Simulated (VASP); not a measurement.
# Ge (Imma) in VASP: a series of runs

Ge is run at these levels: LDA; tasks: single point.

Everything below comes from runs of VASP 6.6.1. Logs are shortened: lines on timing, memory, paths and dates and some standing lists are left out, and cuts for length are marked.

### 1 The cell of the first run

Symmetry: Imma, No. 74, orthorhombic system. The conventional cell has a = 4.001 Å, b = 4.001 Å, c = 5.658 Å, α = 90.00°, β = 90.00°, γ = 90.00°. Ge (site symmetry mm2) has 4 Ge at 2.44 to 2.46 Å within 3.2 Å.

### 2 Single point, LDA

The input, INCAR:

```
  PREC = Accurate
  ENCUT = 500
  EDIFF = 1E-6
  ISMEAR = 0
  SIGMA = 0.01
  LREAL = F
  LASPH = T
  NELM = 120
  ALGO = Normal
  ISIF = 2
  LWAVE = F
  LCHARG = F
  GGA = CA
  NBANDS = 21
  GGA_COMPAT = F
```

The input, KPOINTS:

```
regular mesh
0
Gamma
  6 6 6
```

The input, POSCAR:

```
Ge
1.0
    0.0000000000      2.8289100000      2.8289100000
    2.8289100000      0.0000000000      2.8289100000
    2.8289100000      2.8289100000      0.0000000000
Ge
2
Direct
   -0.0017674652      0.0017674652     -0.0017674652
    0.2500000000      0.2500000000      0.2500000000
```

Potentials or basis: VASP PAW LDA potentials, release 64 (Ge_d).

On the command line:

```bash
> cat potpaw_LDA.64/Ge_d/POTCAR > POTCAR
> mpirun -np 1 vasp_std > vasp.out
```

OUTCAR:

```text
PREC = Accurate
   ENCUT = 500
   EDIFF = 1E-6
   ISMEAR = 0
   LREAL = F
   LASPH = T
   NELM = 120
   ISIF = 2
   GGA = CA

 ion  position               nearest neighbor table
   1  0.998  0.002  0.998-   2 2.44   2 2.44   2 2.46   2 2.46
   2  0.250  0.250  0.250-   1 2.44   1 2.44   1 2.46   1 2.46

  LATTYP: Found a face centered cubic cell.
 ALAT       =     5.6578200000

  Lattice vectors:

 A1 = (   0.0000000000,   2.8289100000,   2.8289100000)
 A2 = (   2.8289100000,   0.0000000000,   2.8289100000)
 A3 = (   2.8289100000,   2.8289100000,   0.0000000000)

Analysis of symmetry for initial positions (statically):
=====================================================================
 Subroutine PRICEL returns:
 Original cell was already a primitive cell.

 Routine SETGRP: Setting up the symmetry group for a
 face centered cubic supercell.

 Subroutine GETGRP returns: Found  8 space group operations
 (whereof  4 operations were pure point group operations)
 out of a pool of 48 trial point group operations.

The static configuration has the point symmetry C_2v.
 The point group associated with its full space group is D_2h.

Analysis of symmetry for dynamics (positions and initial velocities):
=====================================================================
 Subroutine PRICEL returns:
 Original cell was already a primitive cell.

 Routine SETGRP: Setting up the symmetry group for a
 face centered cubic supercell.

 Subroutine GETGRP returns: Found  8 space group operations
 (whereof  4 operations were pure point group operations)
 out of a pool of 48 trial point group operations.

The dynamic configuration has the point symmetry C_2v.
 The point group associated with its full space group is D_2h.

 Subroutine INISYM returns: Found  8 space group operations
 (whereof  4 operations are pure point group operations),
 and found     1 'primitive' translations

----------------------------------------------------------------------------------------

                                     Primitive cell

  volume of cell :      45.2780

  direct lattice vectors                    reciprocal lattice vectors
     0.000000000  2.828910000  2.828910000    -0.176746521  0.176746521  0.176746521
     2.828910000  0.000000000  2.828910000     0.176746521 -0.176746521  0.176746521
     2.828910000  2.828910000  0.000000000     0.176746521  0.176746521 -0.176746521

  length of vectors
     4.000682889  4.000682889  4.000682889     0.306133954  0.306133954  0.306133954

  position of ions in fractional coordinates (direct lattice)
     0.998232535  0.001767465  0.998232535
     0.250000000  0.250000000  0.250000000

  ion indices of the primitive-cell ions
   primitive index   ion index
                 1           1
                 2           2

----------------------------------------------------------------------------------------

 KPOINTS: regular mesh

Automatic generation of k-mesh.
 Grid dimensions read from file:
 generate k-points for:    6    6    6

 Generating k-lattice:

  Cartesian coordinates                     Fractional coordinates (reciprocal lattice)
    -0.029457753  0.029457753  0.029457753     0.166666667  0.000000000  0.000000000
     0.029457753 -0.029457753  0.029457753     0.000000000  0.166666667  0.000000000
     0.029457753  0.029457753 -0.029457753     0.000000000  0.000000000  0.166666667

  Length of vectors
     0.051022326  0.051022326  0.051022326

  Shift w.r.t. Gamma in fractional coordinates (k-lattice)
     0.000000000  0.000000000  0.000000000

 Subroutine IBZKPT returns following result:
 ===========================================

 Found     46 irreducible k-points:

 Following reciprocal coordinates:
            Coordinates               Weight
  0.000000  0.000000  0.000000      1.000000
  0.166667  0.000000  0.000000      4.000000
  0.000000  0.166667  0.000000      4.000000
  0.333333  0.000000  0.000000      4.000000
  0.000000  0.333333  0.000000      4.000000
  0.500000  0.000000  0.000000      2.000000
[... 16 lines left out ...]
  0.166667  0.000000 -0.166667      2.000000
 -0.166667 -0.333333 -0.166667      2.000000
 [... further k-points ...]
   k-points           NKPTS =     46   k-points in BZ     NKDIM =     46   number of bands    NBANDS=     21
   number of dos      NEDOS =    301   number of ions     NIONS =      2
   total plane-waves  NPLWV =  27000
   dimension x,y,z NGX =    30 NGY =   30 NGZ =   30
   dimension x,y,z NGXF=    60 NGYF=   60 NGZF=   60
   ions per type =               2
   NGX,Y,Z   is equivalent  to a cutoff of  12.47, 12.47, 12.47 a.u.
   NGXF,Y,Z  is equivalent  to a cutoff of  24.93, 24.93, 24.93 a.u.
 SYSTEM =  unknown system
   PREC   = accura    normal or accurate (medium, high low for compatibility)
   ISTART =      0    job   : 0-new  1-cont  2-samecut
   ICHARG =      2    charge: 1-file 2-atom 10-const
   ISPIN  =      1    spin polarized calculation?
   LNONCOLLINEAR =      F non collinear calculations
   LSORBIT =      F    spin-orbit coupling
   LASPH  =      T    aspherical Exc in radial PAW
   ENCUT  =  500.0 eV  36.75 Ry    6.06 a.u.   7.29  7.29  7.29*2*pi/ulx,y,z
   NELM   =    120;   NELMIN=  2; NELMDL= -5     # of ELM steps
   EDIFF  = 0.1E-05   stopping-criterion for ELM
   LREAL  =      F    real-space projection
   EDIFFG = 0.1E-04   stopping-criterion for IOM
   NSW    =      0    number of steps for IOM
   IBRION =     -1    ionic relax: 0-MD 1-quasi-New 2-CG
   NFREE  =      0    steps in history (QN), initial steepest desc. (CG)
   ISIF   =      2    stress and relaxation
   ISYM   =      2    0-nonsym 1-usesym 2-fastsym
   POTIM  = 0.5000    time-step for ionic-motion
   TEBEG  =    0.0;   TEEND  =   0.0 temperature during run
   PSTRESS=    0.0 pullay stress
   NELECT =      28.0000    total number of electrons
   NUPDOWN=      -1.0000    fix difference up-down
   EMIN   =  10.00;   EMAX   =-10.00  energy-range for DOS
   EFERMI =   0.00;   METHOD = LEGACY
   ISMEAR =     0;   SIGMA  =   0.01  broadening in eV -4-tet -1-fermi 0-gaus
   EFERMI_NEDOS =   21; number of points for ismear=-14 and -15
   IALGO  =     38    algorithm
   IMIX   =      4    mixing-type and parameters
     AMIX     =   0.40;   BMIX     =  1.00
     AMIX_MAG =   1.60;   BMIX_MAG =  1.00
  volume/ion in A,a.u.               =      22.64       152.78
  Fermi-wavevector in a.u.,A,eV,Ry     =   1.394756  2.635708 26.468033  1.945346
  Thomas-Fermi vector in A             =   2.518275
   LORBIT       =      0    0 simple, 1 ext, 2 COOP (PROOUT), +10 PAW based schemes
   GGA     = CA    functional components
   LHFCALC =     F    Hartree Fock is set to
   AEXX    =    0.0000 exact exchange contribution
   IVDW    =     0    specifies the selected vdW correction
   LEPSILON=     F    determine dielectric tensor
   LRPA    =     F    only Hartree local field effects (RPA)
 non-spin polarized calculation
 Gauss-broadening in eV      SIGMA  =   0.01
  energy-cutoff  :      500.00
  volume of cell :       45.28
 maximum number of plane-waves:      1167
 NGX is ok and might be reduce to    30

 number of electron      28.0000021 magnetization

 Free energy of the ion-electron system (eV)
  ---------------------------------------------------
  ext. energy  EPLUGINS =         0.00000000
  ---------------------------------------------------
  free energy    TOTEN  =       -10.34108493 eV

  energy without entropy =      -10.34108427  energy(sigma->0) =      -10.34108460

 E-fermi :   4.7560     XC(G=0): -10.2838

 val. band max:        4.7350410953   @ k =   0.0000   0.0000   0.0000
 cond. band min:       4.7773463247   @ k =   0.0000   0.0000   0.0000
 fundamental gap:      0.0423052294
 Fermi energy:         4.7560053014

 k-point     1 :       0.0000    0.0000    0.0000
  band No.  band energies     occupation
      1     -20.2031      2.00000
      2     -20.2026      2.00000
      3     -20.2008      2.00000
      4     -20.1660      2.00000
      5     -20.1651      2.00000
      6     -19.9568      2.00000
[... 13 lines left out ...]
     20      14.2772      0.00000
     21      14.2778      0.00000

 k-point     2 :       0.1667    0.0000    0.0000
  band No.  band energies     occupation
      1     -20.2150      2.00000
      2     -20.2132      2.00000
      3     -20.1991      2.00000
      4     -20.1482      2.00000
      5     -20.1478      2.00000
      6     -19.9737      2.00000
[... 13 lines left out ...]
     20      13.0800      0.00000
     21      13.0823      0.00000

 k-point     3 :       0.0000    0.1667    0.0000
  band No.  band energies     occupation
      1     -20.2147      2.00000
      2     -20.2136      2.00000
      3     -20.1966      2.00000
      4     -20.1493      2.00000
      5     -20.1482      2.00000
      6     -19.9717      2.00000
[... 13 lines left out ...]
     20      13.0922      0.00000
     21      13.0959      0.00000

 k-point     4 :       0.3333    0.0000    0.0000
  band No.  band energies     occupation
      1     -20.2255      2.00000
      2     -20.2234      2.00000
      3     -20.1912      2.00000
      4     -20.1288      2.00000
      5     -20.1286      2.00000
      6     -19.9880      2.00000
[... 13 lines left out ...]
     20      13.6767      0.00000
     21      13.6972      0.00000

 k-point     5 :       0.0000    0.3333    0.0000
  band No.  band energies     occupation
      1     -20.2247      2.00000
      2     -20.2234      2.00000
      3     -20.1869      2.00000
      4     -20.1304      2.00000
      5     -20.1290      2.00000
      6     -19.9856      2.00000
[... 13 lines left out ...]
     20      13.6980      0.00000
     21      13.7188      0.00000

 k-point     6 :       0.5000    0.0000    0.0000
  band No.  band energies     occupation
      1     -20.2281      2.00000
      2     -20.2258      2.00000
      3     -20.1872      2.00000
      4     -20.1235      2.00000
      5     -20.1234      2.00000
      6     -19.9911      2.00000
[... 13 lines left out ...]
     20      15.6676      0.00000
     21      15.8742      0.00000

 k-point     7 :       0.0000    0.5000    0.0000
  band No.  band energies     occupation
      1     -20.2271      2.00000
      2     -20.2257      2.00000
      3     -20.1818      2.00000
      4     -20.1250      2.00000
      5     -20.1235      2.00000
      6     -19.9890      2.00000
[... 13 lines left out ...]
     20      15.6148      0.00000
     21      15.8955      0.00000
[... 291 lines left out ...]
      1     -20.2414      2.00000
      2     -20.2327      2.00000
      3     -20.1668      2.00000
      4     -20.1219      2.00000
      5     -20.1017      2.00000
      6     -20.0150      2.00000
[... 13 lines left out ...]
     20      13.7263      0.00000
     21      15.6521      0.00000

 k-point    21 :      -0.3333    0.5000   -0.3333
  band No.  band energies     occupation
      1     -20.2386      2.00000
      2     -20.2339      2.00000
      3     -20.1611      2.00000
      4     -20.1218      2.00000
      5     -20.1045      2.00000
      6     -20.0115      2.00000
[... 13 lines left out ...]
     20      13.7416      0.00000
     21      15.6599      0.00000

 k-point    22 :      -0.1667    0.1667    0.0000
  band No.  band energies     occupation
      1     -20.2281      2.00000
      2     -20.2230      2.00000
      3     -20.1859      2.00000
      4     -20.1393      2.00000
      5     -20.1211      2.00000
      6     -19.9998      2.00000
[... 13 lines left out ...]
     20      13.9334      0.00000
     21      14.0347      0.00000

 k-point    23 :       0.1667    0.0000   -0.1667
  band No.  band energies     occupation
      1     -20.2272      2.00000
      2     -20.2245      2.00000
      3     -20.1884      2.00000
      4     -20.1384      2.00000
      5     -20.1203      2.00000
      6     -20.0020      2.00000
[... 13 lines left out ...]
     20      13.9341      0.00000
     21      14.0145      0.00000

 k-point    24 :      -0.1667   -0.3333   -0.1667
  band No.  band energies     occupation
      1     -20.2283      2.00000
      2     -20.2228      2.00000
      3     -20.1831      2.00000
      4     -20.1390      2.00000
      5     -20.1229      2.00000
      6     -19.9983      2.00000
[... 13 lines left out ...]
     20      13.9330      0.00000
     21      14.0542      0.00000

 [... further k-points ...]
[... 5 lines left out ...]
  --------------------------------------------------------------------------------------
  -------------------------------------------------------------------------------------
  Total       -0.3253824     -0.2901572     -0.3253824      0.0000000      0.0000000     -0.0848464
  in kB      -11.5137612    -10.2673069    -11.5137612      0.0000000      0.0000000     -3.0023174
  external PRESSURE =     -11.0982764 kB  Pullay stress =       0.0000000 kB

 VOLUME and BASIS-vectors are now :
 -----------------------------------------------------------------------------
  energy-cutoff  :      500.00
  volume of cell :       45.28
      direct lattice vectors                 reciprocal lattice vectors
     0.000000000  2.828910000  2.828910000    -0.176746521  0.176746521  0.176746521
     2.828910000  0.000000000  2.828910000     0.176746521 -0.176746521  0.176746521
     2.828910000  2.828910000  0.000000000     0.176746521  0.176746521 -0.176746521

 POSITION                                       TOTAL-FORCE (eV/Angst)
 -----------------------------------------------------------------------------------
      2.82891      5.64782      2.82891        -0.000000      0.070788     -0.000000
      1.41446      1.41446      1.41446         0.000000     -0.070788      0.000000
 -----------------------------------------------------------------------------------
    total drift:                               -0.000000     -0.000073     -0.000000

  FREE ENERGIE OF THE ION-ELECTRON SYSTEM (eV)
  ---------------------------------------------------
  free  energy   TOTEN  =       -10.3410849337 eV

  energy  without entropy=      -10.3410842745  energy(sigma->0) =      -10.34108460
```

Wall time 32 s (1 thread of Intel Xeon 8481C, shared host); peak memory 0.16 GiB.

What came out:

| Property | Result |
| --- | --- |
| Free energy | -10.3411 eV |
| Pressure | -1.1 GPa |
| Largest force | 0.071 eV/Å |
| Band gap on the k mesh | 0.04 eV |

Forces on the atoms (eV/Å):
```
Ge   0.000  0.071  0.000
Ge   0.000 -0.071  0.000
```

### 3 Single point, LDA

The input, INCAR:

```
SYSTEM = Ge
PREC = Accurate
ENCUT = 500
EDIFF = 1E-6
ISMEAR = 0
SIGMA = 0.01
LREAL = .FALSE.
LASPH = .TRUE.
NELM = 120
ALGO = Normal
ISIF = 2
LWAVE = .FALSE.
LCHARG = .TRUE.
GGA = CA
LELF = .TRUE.
LVHAR = .TRUE.
NBANDS = 21
GGA_COMPAT = .FALSE.
```

The input, KPOINTS:

```
Automatic mesh
0
G
  6 6 6
  0 0 0
```

POSCAR, as its differences from that of step 2:

```diff
@@ -8,3 +8,3 @@
 Direct
-   -0.0017674652      0.0017674652     -0.0017674652
+    0.0017674652     -0.0017674652      0.0017674652
     0.2500000000      0.2500000000      0.2500000000
```

Potentials or basis: VASP PAW LDA potentials, release 64 (Ge_d).

On the command line:

```bash
> cat potpaw_LDA.64/Ge_d/POTCAR > POTCAR
> mpirun -np 1 vasp_std > vasp.out
```

Run time: 29 s. Hardware: 1 thread of Intel Xeon 8481C, shared host; peak memory 0.16 GiB.

Results (log left out):

| Property | Result |
| --- | --- |
| Free energy | -10.3411 eV |
| Pressure | -1.1 GPa |
| Largest force | 0.071 eV/Å |
| Band gap on the k mesh | 0.04 eV |

Forces on the atoms (eV/Å):
```
Ge   0.000 -0.071  0.000
Ge   0.000  0.071  0.000
```

Stress tensor (GPa, compression positive):
```
-1.15  0.00  0.30
 0.00 -1.03  0.00
 0.30  0.00 -1.15
```

Levels at points of the mesh, in eV from the valence-band top:
```csv
k point,band 12,band 13,band 14,band 15,band 16,band 17
"(0.00, 0.00, 0.00)",-0.14,-0.04,0.00,0.04,2.49,2.52
"(0.50, 0.00, 0.00)",-7.61,-1.43,-1.39,0.05,3.67,3.74
"(0.00, 0.50, 0.00)",-7.66,-1.43,-1.38,0.08,3.69,3.75
"(0.50, 0.50, 0.00)",-8.93,-3.08,-3.08,0.66,0.66,9.41
"(0.50, 0.00, 0.50)",-8.89,-3.09,-3.07,0.63,0.68,9.38
```
